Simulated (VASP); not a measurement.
**Cd2S: relaxation of cell and atoms with PBE**

The system is Cd2S.

```
Cd S
1.0
     4.36633    0.00000    0.00000
    -2.18317    3.78135    0.00000
     0.00000    0.00000    4.56681
Cd S
2 1
Direct
  0.33333 0.66667 0.50000
  0.66667 0.33333 0.50000
  0.00000 0.00000 0.00000
```

The cell was generated, and may not be a known phase.

| Item | Value |
| --- | --- |
| Program | VASP 6.6.1 |
| Task | relaxation of cell and atoms |
| Functional | PBE |
| Potentials or basis | VASP PAW PBE potentials, release 64 (Cd, S) |
| Cutoff | 500 eV |
| k mesh | 5 × 5 × 4 |
| Occupations | gaussian, width 0.2 eV |
| Spin | no spin polarisation |
| Dipole correction | no |
| Further INCAR settings | ALGO = Normal; EDIFF = 1e-07; IBRION = 2; EDIFFG = -0.08; NSW = 36; ISIF = 3 |

```json
{"Relaxed volume": "23.71 Å³/atom", "Relaxed cell": "a = 4.747 Å, b = 4.747 Å, c = 3.646 Å, α = 90.00°, β = 90.00°, γ = 120.00°", "Space group after relaxing (to 0.1 Å)": "P6/mmm (No. 191)", "Energy gained by relaxing": "252.3 meV/atom", "Ionic steps": "9", "Pressure after relaxing": "0.0 GPa", "Band gap on the k mesh": "zero (bands 15 and 16 overlap by 1.00 eV)"}
```

Stress tensor (GPa, compression positive):
```
-0.08  0.00  0.00
 0.00 -0.08  0.00
 0.00  0.00  0.02
```

Step by step:
```
step  energy change (eV)  largest force (eV/Å)  pressure (GPa)  volume (Å³)
   1              0.0000                0.0000            4.78        75.40
   2             -0.5552                0.0000           -3.04        83.23
   3             -0.5551                0.0000           -3.01        83.19
   4             -0.6740                0.0000           -1.76        78.04
   5             -0.7329                0.0000           -0.10        73.32
   6             -0.6577                0.0000            5.29        64.17
   7             -0.7422                0.0000            0.72        71.41
   8             -0.7432                0.0000            1.09        70.64
   9             -0.7569                0.0000           -0.05        71.14
```

Final structure:
```cif
data_structure
_symmetry_space_group_name_H-M 'P 1'
_symmetry_Int_Tables_number 1
_cell_length_a 4.7466
_cell_length_b 4.7466
_cell_length_c 3.6462
_cell_angle_alpha 90.000
_cell_angle_beta 90.000
_cell_angle_gamma 120.000
_cell_volume 71.14
loop_
_atom_site_label
_atom_site_type_symbol
_atom_site_fract_x
_atom_site_fract_y
_atom_site_fract_z
_atom_site_occupancy
Cd1 Cd 0.33333 0.66667 0.50000 1
Cd2 Cd 0.66667 0.33333 0.50000 1
S1 S 0.00000 0.00000 0.00000 1
```

Levels at points of the mesh, in eV from the Fermi level:
```tsv
k point	band 12	band 13	band 14	band 15	band 16	band 17	band 18	band 19
(0.00, 0.00, 0.00)	-4.63	-1.96	-1.96	-0.89	2.08	2.08	3.15	6.93
(0.00, 0.00, 0.50)	-5.30	-1.47	-1.47	0.13	0.23	4.13	4.13	5.90
```

Run time: 95 s on 1 thread of Intel Xeon 8481C (shared host), peak memory 0.2 GiB.

Caveat: a cell axis changed by over 15 % at a fixed basis, so the end point is rough.
